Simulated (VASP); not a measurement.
Write the native input for VASP 6.6.1 that does the following.

```yaml
Task: single point
Functional: PBE
Potentials_or_basis: VASP PAW PBE potentials, release 64 (Hf_pv, C)
Cutoff: 600 eV
k_mesh: 5 × 5 × 5
Occupations: gaussian, width 0.2 eV
Spin: no spin polarisation
Dipole_correction: no
Further_INCAR_settings: ALGO = Normal; EDIFF = 1e-06; NBANDS = 24
```

The structure of HfC5 lies in POSCAR:

```
HfC5
1.0
    1.6553713400      0.9557290887      5.6326408217
   -1.6553713400      0.9557290887      5.6326408217
    0.0000000000     -1.9114581775      5.6326408217
Hf C
1 5
Direct
    0.0000000000      0.0000000000      0.0000000000
    0.0000000000      0.0000000000      0.5000000000
    0.5000000000      0.0000000000      0.0000000000
    0.0000000000      0.5000000000      0.0000000000
    0.7438133990      0.7438133990      0.7438133990
    0.2561866010      0.2561866010      0.2561866010
```

The cell was generated, and may not be a known phase.

These files were run (other wordings do the same):

INCAR

```
SYSTEM = HfC5
PREC     = Accurate       ! precision mode
ENCUT    = 600            ! plane-wave cutoff, eV
EDIFF    = 1E-6           ! SCF threshold, eV
ISMEAR   = 0              ! smearing method
SIGMA    = 0.2            ! smearing width, eV
LREAL    = .False.        ! projectors in reciprocal space
LASPH    = .True.         ! aspherical terms in the spheres
NELM     = 120            ! most SCF steps
ALGO     = Normal         ! electronic algorithm
ISIF     = 2              ! what is computed and relaxed
LWAVE    = .False.        ! write WAVECAR
LCHARG   = .True.         ! write CHGCAR
GGA      = PE             ! functional
LELF     = .True.         ! ELF
LVHAR    = .True.       
NBANDS   = 24             ! bands
GGA_COMPAT= .False.
```

KPOINTS

```
Automatic mesh
0
Gamma
  5 5 5
  0 0 0
```

Potentials or basis: VASP PAW PBE potentials, release 64 (Hf_pv, C).

The run is started by

```console
$ cat potpaw_PBE.64/Hf_pv/POTCAR potpaw_PBE.64/C/POTCAR > POTCAR
$ mpirun -np 1 vasp_std > vasp.out
```

It gave:

```json
{"Pressure": "-1.2 GPa", "Largest force": "0.034 eV/Å", "Band gap on the k mesh": "zero (bands 15 and 16 overlap by 1.94 eV)"}
```

Caveat: the k points lie up to 0.44 Å⁻¹ apart, too coarse for converged energies and pressures of a metal; spin-orbit coupling is left out, which moves the levels of the heavy elements.

It took 62 s on 1 thread of Intel Xeon 8481C, on a shared host, peak memory 0.33 GiB.
